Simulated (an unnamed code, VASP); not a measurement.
# SnO: VASP beside the unnamed code

The input INCAR:

```
PREC = Accurate
ENCUT = 600
EDIFF = 1E-6
ISMEAR = 0
SIGMA = 0.1
LREAL = False
LASPH = True
NELM = 80
ALGO = Fast
ISIF = 3
LWAVE = False
LCHARG = False
IBRION = 2
NSW = 100
EDIFFG = -0.005
```

The input KPOINTS:

```
regular mesh
0
Gamma
  10 10 4
```

POSCAR

```
SnO
1.0
    2.6598409588     -2.6601705617      0.0000000000
    2.6598409588      2.6601705617      0.0000000000
    0.0000000000      0.0000000000      9.3117764315
Sn O
4 4
Direct
    0.7498990937      0.2501009063      0.8731582242
    0.2501009063      0.7498990937      0.1268417758
    0.7501009063      0.2498990937      0.3731582242
    0.2498990937      0.7501009063      0.6268417758
    0.2500640278      0.2499359722      0.2500000000
    0.7499359722      0.7500640278      0.7500000000
    0.2499359722      0.2500640278      0.7500000000
    0.7500640278      0.7499359722      0.2500000000
```

Input for the unnamed code:

```yaml
crystal:
  lattice:
    - [2.6598409588, -2.6601705617, 0.0]
    - [2.6598409588, 2.6601705617, 0.0]
    - [0.0, 0.0, 9.3117764315]
  atoms:
    - { symbol: Sn, position: [0.7498990937, 0.2501009063, 0.8731582242] }
    - { symbol: Sn, position: [0.2501009063, 0.7498990937, 0.1268417758] }
    - { symbol: Sn, position: [0.7501009063, 0.2498990937, 0.3731582242] }
    - { symbol: Sn, position: [0.2498990937, 0.7501009063, 0.6268417758] }
    - { symbol: O, position: [0.2500640278, 0.2499359722, 0.25] }
    - { symbol: O, position: [0.7499359722, 0.7500640278, 0.75] }
    - { symbol: O, position: [0.2499359722, 0.2500640278, 0.75] }
    - { symbol: O, position: [0.7500640278, 0.7499359722, 0.25] }
basis:
  ecutwfc: 420
kpoints:
  mp_grid: { grid: [10, 10, 4] }
hamiltonian:
  xc: lda
scf:
  occupations: { method: gaussian, width: 0.1 }
output:
  forces: true
  stress: true
  eigenvalues: true
  write_density: true
  write_potential: true
  elf: true
  volumetric_format: npy
relax:
  adjacent_minimum: "off"
  f_tol: 0.005
  max_steps: 80
  cell: { stress_tol: 0.05 }
```

Alike in both runs: task relaxation of cell and atoms; functional LDA; k mesh 10 × 10 × 4; occupations gaussian, width 0.1 eV; no spin polarisation.

|  | VASP | unnamed code |
| --- | --- | --- |
| version | VASP 6.6.1 | unnamed code |
| potentials or method | VASP PAW LDA potentials, release 64 (Sn_d, O) | scalar-relativistic, plane waves, PAW |
| plane-wave cutoff (eV) | 600 | 420 |
| valence electrons in the cell | 80 | 80 |

|  | VASP | unnamed code | unnamed code less VASP |
| --- | --- | --- | --- |
| gap on the k mesh at the Fermi level, each at its own relaxed structure (eV) | none | none | - |
| relaxed volume (Å³/atom) | 16.45 | 16.52 | +0.072 |
| relaxed length of the cell vector where the two differ most in proportion (Å) | 9.271 | 9.312 | +0.0412 |

LDA's correlation is that of Perdew and Zunger in VASP and of Perdew and Wang (1992) in the unnamed code. A gap of «none» marks a metal or a gap that the smearing closes.

Run times:

|  | VASP | unnamed code |
| --- | --- | --- |
| wall time | not given | 117 s |
| run on | 1 core | 4 threads |
| processor | virtual AMD Turin | Intel Xeon at 2.5 GHz (Skylake/Cascade Lake) |
| launch command | `mpirun -np 1 vasp_std > vasp.out` | `dft run input.yaml --threads 4 --pin off --max-ram 12288MiB --backend cpu --events-out ev --progress --plain --runs-dir out` |

Each run was timed once on a host shared with other jobs, which can slow it. The unnamed code's time covers its whole relaxation, of 6 steps. The unnamed code was a development build. These times show the scale of the cost.
